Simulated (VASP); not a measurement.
**Ga2SiS: single point with PBE**

The system is Ga2SiS.

```
CELL_PARAMETERS angstrom
3.72381 0.00000 0.00000
0.00000 3.72381 0.00000
0.00000 0.00000 5.22997
ATOMIC_POSITIONS crystal
Ga 0.00000 0.00000 0.00000
Ga 0.50000 0.50000 0.50000
Si 0.50000 0.50000 0.00000
S 0.00000 0.00000 0.50000
```

The cell was generated, and may not be a known phase.

```json
{
 "Program": "VASP 6.6.1",
 "Task": "single point",
 "Functional": "PBE",
 "Potentials or basis": "VASP PAW PBE potentials, release 64 (Ga_d, Si, S)",
 "Cutoff": "500 eV",
 "k mesh": "4 × 4 × 3",
 "Occupations": "gaussian, width 0.15 eV",
 "Spin": "no spin polarisation"
}
```

```json
{
 "Pressure": "0.3 GPa",
 "Band gap on the k mesh": "zero (bands 18 and 19 overlap by 3.72 eV)"
}
```

Stress tensor (GPa, compression positive):
```
 0.67  0.00  0.00
 0.00  0.67  0.00
 0.00  0.00 -0.42
```

Levels at points of the mesh, in eV from the Fermi level:
| k point | band 14 | band 15 | band 16 | band 17 | band 18 | band 19 | band 20 | band 21 | band 22 | band 23 |
| --- | --- | --- | --- | --- | --- | --- | --- | --- | --- | --- |
| (0.00, 0.00, 0.00) | -3.62 | -3.17 | -3.17 | -0.20 | 0.25 | 0.25 | 1.60 | 3.37 | 7.01 | 7.01 |
| (0.50, 0.00, 0.00) | -5.18 | -4.19 | -2.56 | -1.88 | 1.08 | 1.25 | 1.93 | 3.56 | 4.68 | 5.57 |
| (0.50, 0.50, 0.00) | -5.78 | -3.89 | -3.66 | -2.54 | -2.54 | -2.21 | -1.65 | 3.46 | 3.46 | 8.81 |

It took 42 s on 1 thread of Intel Xeon 8481C, with other jobs on the host, peak memory 0.18 GiB.

Caveat: the k points lie up to 0.42 Å⁻¹ apart, too coarse for converged energies and pressures of a metal.
